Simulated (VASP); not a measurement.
A run of VASP 6.6.1:

File INCAR:

```
ALGO = Normal
EDIFF = 1E-6
ENCUT = 500
GGA = PS
GGA_COMPAT = False
ISIF = 2
ISMEAR = -1
LASPH = True
LCHARG = False
LREAL = False
LWAVE = False
NBANDS = 20
NELM = 120
PREC = Accurate
SIGMA = 0.15
```

File KPOINTS:

```
k-points
0
Gamma
  12 12 12
```

The input POSCAR:

```
PbS2
1.0
    0.0000000000      3.1940000000      3.1940000000
    3.1940000000      0.0000000000      3.1940000000
    3.1940000000      3.1940000000      0.0000000000
Pb S
1 2
Direct
    0.0000000000      0.0000000000      0.0000000000
    0.2500000000      0.2500000000      0.2500000000
    0.7500000000      0.7500000000      0.7500000000
```

Potentials or basis: VASP PAW PBE potentials, release 64 (Pb_d, S).

The run is started by

```bash
$ cat potpaw_PBE.64/Pb_d/POTCAR potpaw_PBE.64/S/POTCAR > POTCAR
$ mpirun -np 1 vasp_std > vasp.out
```

Hardware: 1 thread of Intel Xeon 8481C (shared host).

Question: Estimate the wall time of this run.

Answer: Wall time 61 s on 1 thread of Intel Xeon 8481C, with other jobs on the host, peak memory 0.25 GiB. Counts: scf iterations 13, k points 72.
